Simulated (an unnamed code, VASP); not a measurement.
One calculation of CrGaO3, two programs

```
Ga Cr O
1.0
     2.52858    1.45988    4.56125
    -2.52858    1.45988    4.56125
     0.00000   -2.91975    4.56125
Ga Cr O
2 2 6
Direct
  0.35301 0.35301 0.35301
  0.14699 0.14699 0.14699
  0.64922 0.64922 0.64922
  0.85078 0.85078 0.85078
  0.55222 0.94778 0.25000
  0.25000 0.55222 0.94778
  0.94778 0.25000 0.55222
  0.44641 0.05359 0.75000
  0.75000 0.44641 0.05359
  0.05359 0.75000 0.44641
```

Alike in both runs: task single point; functional PBE; k mesh 6 × 6 × 6; occupations gaussian, width 0.02 eV; collinear spin; Hubbard terms Cr d U = 3.7 eV.

```csv
,VASP,unnamed code
version,VASP 6.6.1,unnamed code
potentials or method,"VASP PAW PBE potentials, release 64 (Ga_d, Cr_pv, O)","scalar-relativistic, plane waves, PAW"
plane-wave cutoff (eV),520,420
valence electrons in the cell,86,90
```

The unnamed code gave:

| Item | Value |
| --- | --- |
| gap on the k mesh at the Fermi level (eV) | 2.71 |
| least direct gap on the mesh (eV) | 2.82 |
| pressure (GPa) | 0.0 |
| rms of the force components (eV/Å) | 0.001 |
| net moment per atom (μB) | 0.60 |
| size of the moment on the site where the two differ most (μB) | 2.50 |

Task: Estimate VASP's values.

Result: gap on the k mesh at the Fermi level (eV): 2.88; least direct gap on the mesh (eV): 3.00; pressure (GPa): 2.1; rms of the force components (eV/Å): 0.033; net moment per atom (μB): 0.60; size of the moment on the site where the two differ most (μB): 2.96.

Site moments also hang on the region over which each program counts them. The programs project onto different local orbitals, so the same U acts differently, and such runs can settle in different states. Atom by atom the forces differ by 0.033 eV/Å (rms over components). VASP's potentials hold 86 valence electrons a cell and the unnamed code's 90, so a difference there can come from the potentials and not from the codes. The unnamed code's warnings: moment headroom below auto.

Run times:

|  | VASP | unnamed code |
| --- | --- | --- |
| wall time | not given | 25 s |
| run on | 1 core | 4 threads |
| processor | Intel Xeon Platinum 8259CL (Skylake/Cascade Lake) | Intel Xeon Platinum 8259CL (Skylake/Cascade Lake) |
| launch command | `mpirun -np 1 vasp_std > vasp.out` | `dft run input.yaml --threads 4 --pin off --max-ram 10240MiB --backend cpu --events-out ev --progress --plain --runs-dir out` |

Each run was timed once on a host shared with other jobs, which can slow it. A time includes anything else that the run computed. The unnamed code was a development build. These times show the scale of the cost.
